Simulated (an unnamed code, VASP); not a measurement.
**WAu in VASP and in the unnamed code**

```
W Au
1.0
     3.94208    0.00000    0.00000
     0.00000    3.94208    0.00000
     0.00000    0.00000    4.28927
W Au
2 2
Direct
  0.00000 0.50000 0.49958
  0.50000 0.00000 0.50042
  0.00000 0.00000 0.00000
  0.50000 0.50000 0.00000
```

Alike in both runs: functional PBE; k mesh 4 × 4 × 4; occupations gaussian, width 0.1 eV; no spin polarisation.

The unnamed code relaxed the structure, and its values are those at the end. VASP's run is a single point on that final structure, the one shown.

```csv
,VASP,unnamed code
version,VASP 6.6.1,unnamed code
potentials or method,"VASP PAW PBE potentials, release 64 (W_sv, Au)","scalar-relativistic, plane waves, PAW"
plane-wave cutoff (eV),520,420
valence electrons in the cell,50,66
```

```tsv
	VASP	unnamed code	unnamed code less VASP
gap on the k mesh at the Fermi level (eV)	none	none	-
pressure (GPa)	0.1	0.1	+0.01
rms of the force components (eV/Å)	0.008	0.008	+0.0001
```

A gap of «none» marks a metal or a gap that the smearing closes. The functional is the same, so the differences come from potentials, cutoffs and numerics. VASP's potentials hold 50 valence electrons a cell and the unnamed code's 66, so a difference there can come from the potentials and not from the codes.

The k mesh is coarse, so the values compare programs but aren't converged. Neither program's run includes spin-orbit coupling.

Time and hardware:

|  | VASP | unnamed code |
| --- | --- | --- |
| wall time | not given | 40 s |
| run on | 1 core | 1 thread |
| processor | Intel Xeon 8259CL | Arm Neoverse V2 |
| launch command | `mpirun -np 1 vasp_std > vasp.out` | `dft run input.yaml --threads 1 --pin off --max-ram 2560MiB --backend cpu --events-out ev --progress --plain --runs-dir out` |

Each time is that of a single run on a shared host, so it is rough. The unnamed code's time covers its whole relaxation, of 14 steps. The unnamed code was a development build.
